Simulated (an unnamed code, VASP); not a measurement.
# Two plane-wave programs on BAs

```
B As
1.0
     3.45064    0.00000    0.00000
    -1.72532    2.98834    0.00000
     0.00000    0.00000   21.82000
B As
1 1
Direct
  0.33333 0.66667 0.67011
  0.00000 0.00000 0.66912
```

Alike in both runs: task single point; functional r2SCAN; dispersion rVV10; k mesh 12 × 12 × 1; occupations gaussian, width 0.04 eV; no spin polarisation.

```csv
,VASP,unnamed code
version,VASP 6.6.1,unnamed code
potentials or method,"VASP PAW PBE potentials, release 64 (B, As), cutoff 460 eV","scalar-relativistic, plane waves, PAW"
valence electrons in the cell,8,18
```

```tsv
	VASP	unnamed code	unnamed code less VASP
gap on the k mesh at the Fermi level (eV)	1.03	1.03	-0.003
least direct gap on the mesh (eV)	1.03	1.03	-0.003
rms of the force components (eV/Å)	0.019	0.019	+0.0006
```

VASP's potentials were made for PBE, not for r2SCAN. Atom by atom the forces differ by 0.001 eV/Å (rms over components). VASP's potentials hold 8 valence electrons a cell and the unnamed code's 18, so a difference there can come from the potentials and not from the codes. The unnamed code's warnings: xc potential rough in thin density.

Time and hardware:

|  | VASP | unnamed code |
| --- | --- | --- |
| wall time | not given | 20 s |
| run on | 1 core | 2 threads |
| processor | Intel Xeon Platinum 8488C (Sapphire Rapids) | Arm Neoverse V1 |
| launch command | `mpirun -np 1 vasp_std > vasp.out` | `dft run input.yaml --threads 2 --pin off --max-ram 5120MiB --backend cpu --events-out ev --progress --plain --runs-dir out` |

Each time is that of a single run on a host shared with other jobs, which can slow it. A time includes anything else that the run computed. The unnamed code was a development build. These times show the scale of the cost.
